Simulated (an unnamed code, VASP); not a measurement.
## One calculation of Ga, two programs

File INCAR:

```
SYSTEM = Ga
PREC = Accurate ; ENCUT = 520
EDIFF = 1E-8 ; ISMEAR = -1
SIGMA = 0.05 ; LREAL = .FALSE.
LASPH = .TRUE. ; NELM = 80
ALGO = Normal ; ISIF = 2
LWAVE = .FALSE. ; LCHARG = .FALSE.
GGA = CA ; LEFG = .TRUE.
NBANDS = 12
```

The input KPOINTS:

```
regular mesh
0
G
  14 14 16
  0 0 0
```

The input POSCAR:

```
Ga
1.0
   -1.4403300000      1.3957500000      2.2290000000
    1.3957500000     -1.4403300000      2.2290000000
    1.4122500000      1.4122500000     -2.2570800000
Ga
1
Direct
    0.0000000000      0.0000000000      0.0000000000
```

Input for the unnamed code:

```yaml
crystal:
  lattice:
    - [-1.44033, 1.39575, 2.229]
    - [1.39575, -1.44033, 2.229]
    - [1.41225, 1.41225, -2.25708]
  atoms:
    - { symbol: Ga, position: [0.0, 0.0, 0.0] }
kpoints:
  mp_grid: { grid: [14, 14, 16] }
scf:
  occupations: { method: fermi_dirac, width: 0.05 }
hamiltonian:
  xc: lda
  pseudopotentials: { kind: all_electron, datasets: crystal }
output:
  forces: true
  stress: true
  eigenvalues: true
  efg: { contact_densities: true }
```

Change from the starting cell: equal xy, yz and zx shear strains of -2 %, crystal datasets.

Alike in both runs: task electric field gradients; functional LDA; k mesh 14 × 14 × 16; occupations fermi-dirac, width 0.05 eV; no spin polarisation.

|  | VASP | unnamed code |
| --- | --- | --- |
| version | VASP 6.6.1 | unnamed code |
| potentials or method | VASP PAW LDA potentials, release 64 (Ga_d), cutoff 520 eV | all-electron PAW with datasets made for the crystal, scalar-relativistic |

```tsv
	VASP	unnamed code	unnamed code less VASP
pressure (GPa)	-1.5	-1.6	-0.07
traceless stress, the component that is largest in VASP (GPa)	-0.25	-0.23	+0.018
size of Vzz on the site where it differs most (V/Å²)	21.3	22.0	+0.70
```

LDA's correlation is that of Perdew and Zunger in VASP and of Perdew and Wang (1992) in the unnamed code. The unnamed code ran all-electron here, and VASP with PAW potentials.

Time and hardware:

|  | unnamed code | VASP |
| --- | --- | --- |
| wall time | 32 s | not given |
| run on | 1 thread | 1 core |
| processor | Intel Xeon 6975P-C (Granite Rapids) | AMD EPYC 9R45 (Zen 5) |
| launch command | `dft run input.yaml --threads 1 --pin off --max-ram 3072MiB --backend cpu --events-out ev --progress --plain --runs-dir out` | `mpirun -np 1 vasp_std > vasp.out` |

Each run was timed once on a shared host, so it is rough. A run may also have computed things that aren't shown. The unnamed code was a development build.
